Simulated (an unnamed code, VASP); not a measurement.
## Mg: VASP beside the unnamed code

```
CELL_PARAMETERS angstrom
1.60324 0.92563 7.75087
-1.60324 0.92563 7.75087
0.00000 -1.85126 7.75087
ATOMIC_POSITIONS crystal
Mg 0.77806 0.77806 0.77806
Mg 0.22194 0.22194 0.22194
Mg 0.00000 0.00000 0.00000
```

Alike in both runs: task single point; functional PBE; k mesh 10 × 10 × 10; occupations fermi-dirac, width 0.05 eV; no spin polarisation.

|  | VASP | unnamed code |
| --- | --- | --- |
| version | VASP 6.6.1 | unnamed code |
| potentials or method | VASP PAW PBE potentials, release 64 (Mg) | unnamed-code PAW |
| plane-wave cutoff (eV) | 520 | 420 |
| valence electrons in the cell | 6 | 30 |

|  | VASP | unnamed code | unnamed code less VASP |
| --- | --- | --- | --- |
| gap on the k mesh at the Fermi level (eV) | none | none | - |
| pressure (GPa) | -0.1 | 0.0 | +0.12 |
| traceless stress, the component that is largest in VASP (GPa) | 0.92 | 0.92 | +0.001 |
| rms of the force components (eV/Å) | 0.008 | 0.008 | +0.0003 |

Atom by atom the forces differ by 0.000 eV/Å (rms over components). A gap of «none» marks a metal or a gap that the smearing closes. VASP's potentials hold 6 valence electrons a cell and the unnamed code's 30, so a difference there can come from the potentials and not from the codes.

Run times:

|  | VASP | unnamed code |
| --- | --- | --- |
| wall time | not given | 3 s |
| run on | 1 core | 2 threads |
| processor | Intel Xeon 8259CL | Arm Neoverse V1 |
| launch command | `mpirun -np 1 vasp_std > vasp.out` | `dft run input.yaml --threads 2 --pin off --max-ram 5120MiB --backend cpu --events-out ev --progress --plain --runs-dir out` |

Each run was timed once on a shared host, so it is rough. A time includes anything else that the run computed. The unnamed code was a development build. These times show the scale of the cost.
